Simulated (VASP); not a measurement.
Wanted: the native input for a VASP 6.6.1 run.

* Task: single point
* Functional: PBEsol
* Potentials or basis: VASP PAW PBE potentials, release 64 (Ac, S)
* Cutoff: 520 eV
* k mesh: 10 × 10 × 4
* Occupations: gaussian, width 0.05 eV
* Spin: no spin polarisation
* Dipole correction: no
* Further INCAR settings: ALGO = Normal; EDIFF = 1e-06; NBANDS = 25

The structure of AcS lies in POSCAR:

```
AcS
1.0
    4.0247088843      0.0000000000      0.0000000000
   -2.0123544422      3.4855001367      0.0000000000
    0.0000000000      0.0000000000      7.6304040488
Ac S
2 2
Direct
    0.0000000000      0.0000000000      0.0000000000
    0.0000000000      0.0000000000      0.5000000000
    0.3333333333      0.6666666667      0.2500000000
    0.6666666667      0.3333333333      0.7500000000
```

One way to write it, as run:

INCAR

```
SYSTEM = AcS
ALGO = Normal
EDIFF = 1E-6
ENCUT = 520
GGA = PS
ISIF = 2
ISMEAR = 0
LASPH = .TRUE.
LCHARG = .TRUE.
LELF = .TRUE.
LREAL = .FALSE.
LVHAR = .TRUE.
LWAVE = .FALSE.
NBANDS = 25
NELM = 100
PREC = Accurate
SIGMA = 0.05
```

KPOINTS

```
k-points
0
G
  10 10 4
  0 0 0
```

Potentials or basis: VASP PAW PBE potentials, release 64 (Ac, S).

Command:

```console
$ cat potpaw_PBE.64/Ac/POTCAR potpaw_PBE.64/S/POTCAR > POTCAR
$ mpirun -np 1 vasp_std > vasp.out
```

Results of the run:

The pressure is 3.1 GPa and the band gap on the k mesh is zero (bands 17 and 18 overlap by 1.12 eV).

Caveat: the cell stands under pressure; the PAW data sets were made with another functional, which shifts forces and pressure a little; spin-orbit coupling is left out, which moves the levels of the heavy elements.

Run time: 2.3 min on 1 thread of Intel(R) Xeon(R) Platinum 8488C (Sapphire Rapids), on a shared host, peak memory 0.29 GiB.
